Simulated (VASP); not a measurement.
CoO, 4 atoms in the cell. The typed cell holds 4 atoms: a = 3.198 Å, b = 3.198 Å, c = 5.229 Å, α = 90.00°, β = 90.00°, γ = 120.00°. 

| Item | Value |
| --- | --- |
| Program | VASP 6.6.1 |
| Task | single point |
| Functional | PBEsol |
| Potentials or basis | VASP PAW PBE potentials, release 64 (Co, O) |
| Cutoff | 520 eV |
| k mesh | 10 × 10 × 5 |
| Occupations | fermi-dirac, width 0.05 eV |
| Spin | collinear spin, antiferromagnetic start |
| Starting moments | [2.0, -2.0, 0.0, 0.0] μB |
| Dipole correction | no |
| Further INCAR settings | ALGO = Fast; EDIFF = 1e-06; NBANDS = 27 |

Potentials or basis: VASP PAW PBE potentials, release 64 (Co, O).

Launch:

```sh
$ cat potpaw_PBE.64/Co/POTCAR potpaw_PBE.64/O/POTCAR > POTCAR
$ mpirun -np 1 vasp_std > vasp.out
```

Hardware: 1 thread of Oxide Virtual Turin-like Processor, with other jobs on the host.

Question: Estimate the wall time of this run.

Answer: It took 4.8 min on 1 thread of Oxide Virtual Turin-like Processor (shared host), peak memory 0.21 GiB. Counts: scf iterations 18, k points 58.
